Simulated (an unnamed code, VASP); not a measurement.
## Two plane-wave programs on Zn3Bi2

```
Zn Bi
1.0
     4.27024    0.00000    0.00000
     0.00000    4.27024    0.00000
     0.00000    0.00000    6.60289
Zn Bi
3 2
Direct
  0.50000 0.00000 0.99461
  0.00000 0.50000 0.99461
  0.00000 0.00000 0.24679
  0.00000 0.00000 0.69963
  0.50000 0.50000 0.33436
```

Change from the starting cell: species swapped into the Cu3Te2 type (P4mm, No. 99).

Alike in both runs: functional PBE; k mesh 4 × 4 × 4; occupations gaussian, width 0.1 eV; no spin polarisation.

The unnamed code relaxed the structure, and its values are those at the end. VASP's run is a single point on that final structure, the one shown.

```csv
,VASP,unnamed code
version,VASP 6.6.1,unnamed code
potentials or method,"VASP PAW PBE potentials, release 64 (Zn, Bi_d)","scalar-relativistic, plane waves, PAW"
plane-wave cutoff (eV),520,420
valence electrons in the cell,66,66
```

```tsv
	VASP	unnamed code	unnamed code less VASP
gap on the k mesh at the Fermi level (eV)	none	none	-
pressure (GPa)	0.3	0.2	-0.06
rms of the force components (eV/Å)	0.007	0.007	+0.0003
```

A gap of «none» marks a metal or a gap that the smearing closes.

The k mesh is coarse, so the values compare programs but aren't converged. Spin-orbit coupling is off throughout.

Run times:

- unnamed code: 72 s of wall time on 1 thread of an AMD EPYC 7R13 (Zen 3), started by `dft run input.yaml --threads 1 --pin off --max-ram 2560MiB --backend cpu --events-out ev --progress --plain --runs-dir out`.

Each run was timed once on a host shared with other jobs, which can slow it. The unnamed code's time covers its whole relaxation, of 8 steps. The unnamed code was a development build.
